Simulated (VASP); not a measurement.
# CsCl (CsCl type) (Pm-3m) in VASP: a series of runs

The runs below take CsCl (CsCl type) through single point, with PBE, HSE06.

Program: VASP 6.6.1. These are calculated values, not measurements. Logs are shortened: lines on timing, memory, paths and dates and some standing lists are left out, and cuts for length are marked.

### 1 The cell of the first run

Symmetry: Pm-3m, No. 221, cubic system. Conventional cell: a = 4.200 Å, b = 4.200 Å, c = 4.200 Å, α = 90.00°, β = 90.00°, γ = 90.00°. Within 4.8 Å of Cs (site symmetry m-3m) lie 8 Cl at 3.64 Å and 6 Cs at 4.20 Å. Within 4.8 Å of Cl (site symmetry m-3m) lie 8 Cs at 3.64 Å and 6 Cl at 4.20 Å.

### 2 Single point, PBE, non-collinear spin, zero start, spin-orbit coupling

Contents of INCAR:

```
ALGO = Normal ; EDIFF = 1E-6
ENCUT = 500 ; GGA = PE
GGA_COMPAT = F ; ISIF = 2
ISMEAR = -1 ; LASPH = T
LCHARG = F ; LNONCOLLINEAR = T
LORBIT = 11 ; LORBMOM = T
LREAL = F ; LSORBIT = T
LWAVE = F ; MAGMOM = 0 0 0 0 0 0
NBANDS = 28 ; NELM = 200
PREC = Accurate ; SIGMA = 0.02
```

Contents of KPOINTS:

```
k-points
0
Gamma
  6 6 6
```

Contents of POSCAR:

```
CsCl
1.0
    4.2000000000      0.0000000000      0.0000000000
    0.0000000000      4.2000000000      0.0000000000
    0.0000000000      0.0000000000      4.2000000000
Cs Cl
1 1
Direct
    0.0000000000      0.0000000000      0.0000000000
    0.5000000000      0.5000000000      0.5000000000
```

Potentials or basis: VASP PAW PBE potentials, release 64 (Cs_sv, Cl).

Run with:

```
cat potpaw_PBE.64/Cs_sv/POTCAR potpaw_PBE.64/Cl/POTCAR > POTCAR
mpirun -np 1 vasp_ncl > vasp.out
```

OUTCAR:

```text
EDIFF = 1E-6
   ENCUT = 500
   GGA = PE
   ISIF = 2
   ISMEAR = -1
   LASPH = T
   LNONCOLLINEAR = T
   LORBIT = 11
   LREAL = F
   LSORBIT = T
   NELM = 200
   PREC = Accurate

 ion  position               nearest neighbor table
   1  0.000  0.000  0.000-
   2  0.500  0.500  0.500-

  LATTYP: Found a simple cubic cell.
 ALAT       =     4.2000000000

  Lattice vectors:

 A1 = (   4.2000000000,   0.0000000000,   0.0000000000)
 A2 = (   0.0000000000,   4.2000000000,   0.0000000000)
 A3 = (   0.0000000000,   0.0000000000,   4.2000000000)

Analysis of symmetry for initial positions (statically):
=====================================================================
 Subroutine PRICEL returns:
 Original cell was already a primitive cell.

 Routine SETGRP: Setting up the symmetry group for a
 simple cubic supercell.

 Subroutine GETGRP returns: Found 48 space group operations
 (whereof 48 operations were pure point group operations)
 out of a pool of 48 trial point group operations.

The static configuration has the point symmetry O_h .

Analysis of symmetry for dynamics (positions and initial velocities):
=====================================================================
 Subroutine PRICEL returns:
 Original cell was already a primitive cell.

 Routine SETGRP: Setting up the symmetry group for a
 simple cubic supercell.

 Subroutine GETGRP returns: Found 48 space group operations
 (whereof 48 operations were pure point group operations)
 out of a pool of 48 trial point group operations.

The dynamic configuration has the point symmetry O_h .

Analysis of structural, dynamic, and magnetic symmetry:
=====================================================================
 Subroutine PRICEL returns:
 Original cell was already a primitive cell.

 Routine SETGRP: Setting up the symmetry group for a
 simple cubic supercell.

 Subroutine GETGRP returns: Found 48 space group operations
 (whereof 48 operations were pure point group operations)
 out of a pool of 48 trial point group operations.

The overall configuration has the point symmetry O_h .

 Subroutine INISYM returns: Found 48 space group operations
 (whereof 48 operations are pure point group operations),
 and found     1 'primitive' translations

----------------------------------------------------------------------------------------

                                     Primitive cell

  volume of cell :      74.0880

  direct lattice vectors                    reciprocal lattice vectors
     4.200000000  0.000000000  0.000000000     0.238095238  0.000000000  0.000000000
     0.000000000  4.200000000  0.000000000     0.000000000  0.238095238  0.000000000
     0.000000000  0.000000000  4.200000000     0.000000000  0.000000000  0.238095238

  length of vectors
     4.200000000  4.200000000  4.200000000     0.238095238  0.238095238  0.238095238

  position of ions in fractional coordinates (direct lattice)
     0.000000000  0.000000000  0.000000000
     0.500000000  0.500000000  0.500000000

  ion indices of the primitive-cell ions
   primitive index   ion index
                 1           1
                 2           2

----------------------------------------------------------------------------------------

 KPOINTS: k-points

Automatic generation of k-mesh.
 Grid dimensions read from file:
 generate k-points for:    6    6    6

 Generating k-lattice:

  Cartesian coordinates                     Fractional coordinates (reciprocal lattice)
     0.039682540  0.000000000  0.000000000     0.166666667  0.000000000  0.000000000
     0.000000000  0.039682540  0.000000000     0.000000000  0.166666667  0.000000000
     0.000000000  0.000000000  0.039682540     0.000000000  0.000000000  0.166666667

  Length of vectors
     0.039682540  0.039682540  0.039682540

  Shift w.r.t. Gamma in fractional coordinates (k-lattice)
     0.000000000  0.000000000  0.000000000

 Subroutine IBZKPT returns following result:
 ===========================================

 Found     20 irreducible k-points:

 Following reciprocal coordinates:
            Coordinates               Weight
  0.000000  0.000000  0.000000      1.000000
  0.166667  0.000000  0.000000      6.000000
  0.333333  0.000000  0.000000      6.000000
  0.500000  0.000000  0.000000      3.000000
  0.166667  0.166667  0.000000     12.000000
  0.333333  0.166667  0.000000     24.000000
[... 12 lines left out ...]
  0.500000  0.500000  0.333333      6.000000
  0.500000  0.500000  0.500000      1.000000
   k-points           NKPTS =     20   k-points in BZ     NKDIM =     20   number of bands    NBANDS=     28
[... 22 lines left out ...]
   NFREE  =      0    steps in history (QN), initial steepest desc. (CG)
   ISIF   =      2    stress and relaxation
   ISYM   =      2    0-nonsym 1-usesym 2-fastsym
   POTIM  = 0.5000    time-step for ionic-motion
   TEBEG  =    0.0;   TEEND  =   0.0 temperature during run
   PSTRESS=    0.0 pullay stress
   NELECT =      16.0000    total number of electrons
   NUPDOWN=      -1.0000    fix difference up-down
   EMIN   =  10.00;   EMAX   =-10.00  energy-range for DOS
   EFERMI =   0.00;   METHOD = LEGACY
   ISMEAR =    -1;   SIGMA  =   0.02  broadening in eV -4-tet -1-fermi 0-gaus
   EFERMI_NEDOS =   21; number of points for ismear=-14 and -15
   IALGO  =     38    algorithm
   IMIX   =      4    mixing-type and parameters
     AMIX     =   0.40;   BMIX     =  1.00
     AMIX_MAG =   1.60;   BMIX_MAG =  1.00
  volume/ion in A,a.u.               =      37.04       249.99
  Fermi-wavevector in a.u.,A,eV,Ry     =   0.982198  1.856084 13.125705  0.964712
  Thomas-Fermi vector in A             =   2.113262
   LORBIT       =     11    0 simple, 1 ext, 2 COOP (PROOUT), +10 PAW based schemes
   GGA     = PE    functional components
   LHFCALC =     F    Hartree Fock is set to
   AEXX    =    0.0000 exact exchange contribution
   IVDW    =     0    specifies the selected vdW correction
   LEPSILON=     F    determine dielectric tensor
   LRPA    =     F    only Hartree local field effects (RPA)
  energy-cutoff  :      500.00
  volume of cell :       74.09
 maximum number of plane-waves:      3848
 NGX is ok and might be reduce to    32
   NGX = 15   NGY = 15   NGZ = 15

 number of electron      15.9999992 magnetization       0.0000000      0.0000000     -0.0000000

 number of electron      15.9999992 magnetization      -0.0000000     -0.0000000     -0.0000000

 number of electron      15.9999992 magnetization       0.0000000      0.0000000      0.0000000

 Free energy of the ion-electron system (eV)
  ---------------------------------------------------
  ext. energy  EPLUGINS =         0.00000000
  ---------------------------------------------------
  free energy    TOTEN  =        -6.70426884 eV

  energy without entropy =       -6.70426884  energy(sigma->0) =       -6.70426884

 E-fermi :  -0.0704     XC(G=0):  -8.0074

 val. band max:       -0.5331849796   @ k =   0.0000   0.0000   0.0000
 cond. band min:       4.4175609828   @ k =   0.0000   0.0000   0.0000
 fundamental gap:      4.9507459624
 Fermi energy:        -0.0703962051

 k-point     1 :       0.0000    0.0000    0.0000
  band No.  band energies     occupation
      1     -20.0586      1.00000
      2     -20.0586      1.00000
      3     -12.7014      1.00000
      4     -12.7014      1.00000
      5      -7.6694      1.00000
      6      -7.6694      1.00000
[... 609 lines left out ...]
     27       9.8096      0.00000
     28       9.8096      0.00000

------------------------ aborting loop because EDIFF is reached ----------------------------------------

  FORCE on cell =-STRESS in cart. coord.  units (eV):
  Direction    XX          YY          ZZ          XY          YZ          ZX
  --------------------------------------------------------------------------------------
  -------------------------------------------------------------------------------------
  Total        0.0308528      0.0308528      0.0308528      0.0000000      0.0000000      0.0000000
  in kB        0.6672026      0.6672026      0.6672026      0.0000000      0.0000000      0.0000000
  external PRESSURE =       0.6672026 kB  Pullay stress =       0.0000000 kB

 VOLUME and BASIS-vectors are now :
 -----------------------------------------------------------------------------
  energy-cutoff  :      500.00
  volume of cell :       74.09
      direct lattice vectors                 reciprocal lattice vectors
     4.200000000  0.000000000  0.000000000     0.238095238  0.000000000  0.000000000
     0.000000000  4.200000000  0.000000000     0.000000000  0.238095238  0.000000000
     0.000000000  0.000000000  4.200000000     0.000000000  0.000000000  0.238095238

 POSITION                                       TOTAL-FORCE (eV/Angst)
 -----------------------------------------------------------------------------------
      0.00000      0.00000      0.00000         0.000000      0.000000      0.000000
      2.10000      2.10000      2.10000         0.000000      0.000000      0.000000
 -----------------------------------------------------------------------------------
    total drift:                                0.000000     -0.000000     -0.000000

  FREE ENERGIE OF THE ION-ELECTRON SYSTEM (eV)
  ---------------------------------------------------
  free  energy   TOTEN  =        -6.7042688450 eV

  energy  without entropy=       -6.7042688450  energy(sigma->0) =       -6.70426884

 orbital moment (x)

 # of ion     p       d       tot
 ----------------------------------------
  1         0.000   0.000   0.000
  2         0.000   0.000   0.000
 ----------------------------------------
            0.000   0.000   0.000

 orbital moment (y)

 # of ion     p       d       tot
 ----------------------------------------
  1         0.000  -0.000  -0.000
  2        -0.000   0.000  -0.000
 ----------------------------------------
           -0.000  -0.000  -0.000

 orbital moment (z)

 # of ion     p       d       tot
 ----------------------------------------
  1         0.000   0.000   0.000
  2         0.000   0.000   0.000
 ----------------------------------------
            0.000   0.000   0.000

 Spin-Orbit-Coupling matrix elements

 Ion:    1  E_soc:     -0.3243815
 l=   1
     0.0000000    -0.0540442    -0.0540442
    -0.0540442     0.0000000    -0.0540442
    -0.0540442    -0.0540442     0.0000000
 l=   2
     0.0000000    -0.0000069     0.0000000    -0.0000069    -0.0000124
    -0.0000069     0.0000000    -0.0000093    -0.0000069    -0.0000031
     0.0000000    -0.0000093     0.0000000    -0.0000093     0.0000000
    -0.0000069    -0.0000069    -0.0000093     0.0000000    -0.0000031
    -0.0000124    -0.0000031     0.0000000    -0.0000031     0.0000000
 l=   3
     0.0000000     0.0000000     0.0000000     0.0000000     0.0000000     0.0000000     0.0000000
     0.0000000     0.0000000     0.0000000     0.0000000     0.0000000     0.0000000     0.0000000
     0.0000000     0.0000000     0.0000000     0.0000000     0.0000000     0.0000000     0.0000000
     0.0000000     0.0000000     0.0000000     0.0000000     0.0000000     0.0000000     0.0000000
     0.0000000     0.0000000     0.0000000     0.0000000     0.0000000     0.0000000     0.0000000
     0.0000000     0.0000000     0.0000000     0.0000000     0.0000000     0.0000000     0.0000000
     0.0000000     0.0000000     0.0000000     0.0000000     0.0000000     0.0000000     0.0000000

 Ion:    2  E_soc:     -0.0031794
 l=   1
     0.0000000    -0.0005299    -0.0005299
    -0.0005299     0.0000000    -0.0005299
    -0.0005299    -0.0005299     0.0000000
 l=   2
     0.0000000     0.0000000     0.0000000     0.0000000     0.0000000
     0.0000000     0.0000000     0.0000000     0.0000000     0.0000000
     0.0000000     0.0000000     0.0000000     0.0000000     0.0000000
     0.0000000     0.0000000     0.0000000     0.0000000     0.0000000
     0.0000000     0.0000000     0.0000000     0.0000000     0.0000000
 l=   3
     0.0000000     0.0000000     0.0000000     0.0000000     0.0000000     0.0000000     0.0000000
     0.0000000     0.0000000     0.0000000     0.0000000     0.0000000     0.0000000     0.0000000
     0.0000000     0.0000000     0.0000000     0.0000000     0.0000000     0.0000000     0.0000000
     0.0000000     0.0000000     0.0000000     0.0000000     0.0000000     0.0000000     0.0000000
     0.0000000     0.0000000     0.0000000     0.0000000     0.0000000     0.0000000     0.0000000
     0.0000000     0.0000000     0.0000000     0.0000000     0.0000000     0.0000000     0.0000000
     0.0000000     0.0000000     0.0000000     0.0000000     0.0000000     0.0000000     0.0000000

 total charge

# of ion       s       p       d       tot
------------------------------------------
    1        1.835   4.709   0.026   6.571
    2        1.590   3.545   0.000   5.135
--------------------------------------------------
tot          3.425   8.254   0.026  11.705

 magnetization (x)

# of ion       s       p       d       tot
------------------------------------------
    1        0.000   0.000   0.000   0.000
    2        0.000   0.000   0.000   0.000
--------------------------------------------------
tot          0.000   0.000   0.000   0.000

 magnetization (y)

# of ion       s       p       d       tot
------------------------------------------
    1       -0.000   0.000   0.000  -0.000
    2       -0.000   0.000   0.000  -0.000
--------------------------------------------------
tot         -0.000   0.000   0.000  -0.000

 magnetization (z)

# of ion       s       p       d       tot
------------------------------------------
    1        0.000   0.000  -0.000   0.000
    2        0.000   0.000   0.000   0.000
--------------------------------------------------
tot          0.000   0.000  -0.000   0.000
```

It took 1.8 min on 1 thread of Oxide Virtual Turin-like, shared host; peak memory 0.3 GiB.

Results:

```
Free energy                                           : -6.7043 eV
Pressure                                              : 0.1 GPa
Net moment                                            : 0.00 μB per cell
Valence electrons inside the program's atomic spheres : Cs 6.57; Cl 5.13
```

Moments on the atoms (μB; x, y, z):
```
Cs  0.00 0.00 0.00
Cl  0.00 0.00 0.00
```

### 3 Single point, PBE, non-collinear spin, zero start, spin-orbit coupling

Contents of INCAR:

```
SYSTEM = CsCl
PREC = Accurate ; ENCUT = 500
EDIFF = 1E-6 ; ISMEAR = -1
SIGMA = 0.02 ; LREAL = .FALSE.
LASPH = .TRUE. ; NELM = 200
ALGO = Normal ; ISIF = 2
LWAVE = .FALSE. ; LCHARG = .FALSE.
MAGMOM = 0 0 0 0 0 0 ; LORBIT = 11
LSORBIT = .TRUE. ; GGA_COMPAT = .FALSE.
LORBMOM = .TRUE. ; GGA = PE
NBANDS = 28
```

Contents of KPOINTS:

```
Automatic mesh
0
G
  6 6 6
  0 0 0
```

POSCAR is that of step 2.

Potentials or basis: VASP PAW PBE potentials, release 64 (Cs_sv, Cl).

Run with:

```
cat potpaw_PBE.64/Cs_sv/POTCAR potpaw_PBE.64/Cl/POTCAR > POTCAR
mpirun -np 1 vasp_ncl > vasp.out
```

Wall time 2.1 min (1 thread of Oxide Virtual Turin-like, shared host); peak memory 0.3 GiB.

It converged, with:

```yaml
Free_energy: -6.7043 eV
Pressure: 0.1 GPa
Net_moment: 0.00 μB per cell
Valence_electrons_inside_the_program's_atomic_spheres: Cs 6.57; Cl 5.13
```

Moments on the atoms (μB; x, y, z):
```
Cs  0.00 0.00 0.00
Cl  0.00 0.00 0.00
```

### 4 Single point, HSE06

This run uses another cell than the first one, of 34.08 Å³/atom.

Contents of POSCAR:

```
CsCl
1.0
    4.0848730701      0.0000000000      0.0000000000
    0.0000000000      4.0848730701      0.0000000000
    0.0000000000      0.0000000000      4.0848730701
Cs Cl
1 1
Direct
    0.0000000000      0.0000000000      0.0000000000
    0.5000000000      0.5000000000      0.5000000000
```

Contents of INCAR.step1:

```
  PREC = Accurate
  ENCUT = 400
  EDIFF = 1E-5
  ISMEAR = -1
  SIGMA = 0.05
  LREAL = F
  LASPH = T
  NELM = 120
  ALGO = Normal
  ISIF = 2
  LWAVE = T
  GGA = PE
  NBANDS = 15
  GGA_COMPAT = F
```

Contents of INCAR.step2:

```
  PREC = Accurate
  ENCUT = 400
  EDIFF = 1E-6
  ISMEAR = -1
  SIGMA = 0.05
  LREAL = F
  LASPH = T
  NELM = 120
  ALGO = Normal
  ISIF = 2
  LWAVE = F
  LCHARG = T
  GGA = PE
  LHFCALC = T
  HFSCREEN = 0.2079
  PRECFOCK = Normal
  LELF = T
  LVHAR = T
  ISTART = 1
  NBANDS = 15
  GGA_COMPAT = F
```

Contents of KPOINTS:

```
Automatic mesh
0
Gamma
  4 4 4
```

Run with:

```
cat potpaw_PBE.64/Cs_sv/POTCAR potpaw_PBE.64/Cl/POTCAR > POTCAR
cp INCAR.step1 INCAR
mpirun -np 1 vasp_std > vasp.out
cp INCAR.step2 INCAR
mpirun -np 1 vasp_std > vasp.out
```

It took 7.4 min on 1 thread of Oxide Virtual Turin-like, shared host; peak memory 0.22 GiB.

It converged, with:

| Quantity | Value |
| --- | --- |
| Free energy | -7.6114 eV |
| Pressure | 1.2 GPa |
| Band gap on the k mesh | 6.65 eV |

Levels at points of the mesh, in eV from the valence-band top:
```csv
k point,band 6,band 7,band 8,band 9,band 10,band 11
"(0.00, 0.00, 0.00)",0.00,0.00,0.00,6.65,6.65,6.72
"(0.50, 0.00, 0.00)",-1.29,-0.28,-0.28,7.78,9.17,10.47
"(0.50, 0.50, 0.00)",-0.46,-0.46,-0.09,7.29,7.37,9.43
"(0.50, 0.50, 0.50)",-1.24,-1.24,-1.24,10.10,10.10,10.10
```

Caveat: the PAW data sets were made with another functional, which shifts forces and pressure a little; spin-orbit coupling is left out, which moves the levels of the heavy elements. A k mesh can miss the band edges.

(Continued in part 2 of 2.)
